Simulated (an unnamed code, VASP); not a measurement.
## One calculation of Ge, two programs

INCAR

```
SYSTEM = Ge
ALGO     = Normal         ! electronic algorithm
DIPOL    = 0.5 0.5 0.500
EDIFF    = 1E-6           ! SCF threshold, eV
ENCUT    = 520            ! plane-wave cutoff, eV
GGA      = CA             ! functional
IDIPOL   = 3            
ISIF     = 2              ! what is computed and relaxed
ISMEAR   = 0              ! smearing method
LASPH    = .True.         ! aspherical terms in the spheres
LCHARG   = .False.        ! write CHGCAR
LDIPOL   = .True.       
LREAL    = .False.        ! projectors in reciprocal space
LWAVE    = .False.        ! write WAVECAR
NBANDS   = 21             ! bands
NELM     = 100            ! most SCF steps
PREC     = Accurate       ! precision mode
SIGMA    = 0.1            ! smearing width, eV
```

Contents of KPOINTS:

```
k-points
0
Gamma
  12 12 1
  0 0 0
```

Contents of POSCAR:

```
Ge
1.0
    3.7040000000      0.0000000000      0.0000000000
   -1.8520000000      3.2077580956      0.0000000000
    0.0000000000      0.0000000000     28.0000000000
Ge
2
Direct
    0.3333333333      0.6666666667      0.5153035714
    0.6666666667      0.3333333333      0.4846964286
```

Input for the unnamed code:

```yaml
crystal:
  lattice:
    - [3.704, 0.0, 0.0]
    - [-1.852, 3.2077580956, 0.0]
    - [0.0, 0.0, 28.0]
  atoms:
    - { symbol: Ge, position: [0.3333333333, 0.6666666667, 0.5153035714] }
    - { symbol: Ge, position: [0.6666666667, 0.3333333333, 0.4846964286] }
  periodic: [true, true, false]
basis:
  ecutwfc: 420
kpoints:
  mp_grid: { grid: [12, 12, 1] }
hamiltonian:
  xc: lda
  pseudopotentials: { kind: paw, paw: { folder: soft_1 } }
scf:
  occupations: { method: gaussian, width: 0.1 }
output:
  forces: true
  stress: true
  eigenvalues: true
```

Alike in both runs: task single point; functional LDA; k mesh 12 × 12 × 1; occupations gaussian, width 0.1 eV; no spin polarisation.

```csv
,VASP,unnamed code
version,VASP 6.6.1,unnamed code
potentials or method,"VASP PAW LDA potentials, release 64 (Ge_d), cutoff 520 eV","scalar-relativistic, plane waves, PAW"
valence electrons in the cell,28,28
```

```csv
,VASP,unnamed code,unnamed code less VASP
gap on the k mesh at the Fermi level (eV),none,none,-
rms of the force components (eV/Å),0.080,0.095,+0.0154
```

LDA's correlation is that of Perdew and Zunger in VASP and of Perdew and Wang (1992) in the unnamed code. Atom by atom the forces differ by 0.015 eV/Å (rms over components). A gap of «none» marks a metal or a gap that the smearing closes.

Run times:

|  | unnamed code | VASP |
| --- | --- | --- |
| wall time | 5.4 s | not given |
| run on | 1 thread | 1 core |
| processor | Arm Neoverse V2 | AMD EPYC 7R43 (Zen 3) |
| launch command | `dft run input.yaml --threads 1 --pin off --max-ram 3072MiB --backend cpu --events-out ev --progress --plain --runs-dir out` | `mpirun -np 1 vasp_std > vasp.out` |

Each time is that of a single run on a shared host, so it is rough. A time includes anything else that the run computed. The unnamed code was a development build. These times show the scale of the cost.
